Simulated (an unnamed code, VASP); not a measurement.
# One calculation of PdPt2Se6, two programs

```
CELL_PARAMETERS angstrom
3.74901 0.00000 0.00000
-1.87451 3.24674 0.00000
0.00000 0.00000 18.97696
ATOMIC_POSITIONS crystal
Pd 0.00000 0.00000 0.00000
Pt 0.00000 0.00000 0.32858
Pt 0.00000 0.00000 0.67142
Se 0.33333 0.66667 0.06869
Se 0.33333 0.66667 0.39756
Se 0.33333 0.66667 0.74033
Se 0.66667 0.33333 0.25967
Se 0.66667 0.33333 0.60244
Se 0.66667 0.33333 0.93131
```

Alike in both runs: functional PBE; k mesh 12 × 12 × 2; no spin polarisation.

The unnamed code relaxed the structure, and its values are those at the end. VASP's run is a single point on that final structure, the one shown.

|  | VASP | unnamed code |
| --- | --- | --- |
| version | VASP 6.6.1 | unnamed code |
| potentials or method | VASP PAW PBE potentials, release 64 (Pd, Pt, Se) | scalar-relativistic, plane waves, PAW |
| plane-wave cutoff (eV) | 500 | 420 |
| occupations | gaussian, width 0.01 eV | fixed |
| valence electrons in the cell | 66 | 150 |

```tsv
	VASP	unnamed code	unnamed code less VASP
gap on the k mesh at the Fermi level (eV)	0.43	0.44	+0.010
least direct gap on the mesh (eV)	0.76	0.77	+0.010
pressure (GPa)	0.0	0.0	+0.02
```

VASP's potentials hold 66 valence electrons a cell and the unnamed code's 150, so a difference there can come from the potentials and not from the codes.

Neither program's run includes spin-orbit coupling.

Time and hardware:

- unnamed code: 221 s of wall time on 4 threads of an Arm Neoverse N1, started by `dft run input.yaml --threads 4 --pin off --max-ram 8192MiB --backend cpu --events-out ev --progress --plain --runs-dir out`.

Each time is that of a single run on a shared host, so it is rough. The unnamed code's time covers its whole relaxation, of 9 steps. The unnamed code was a development build.
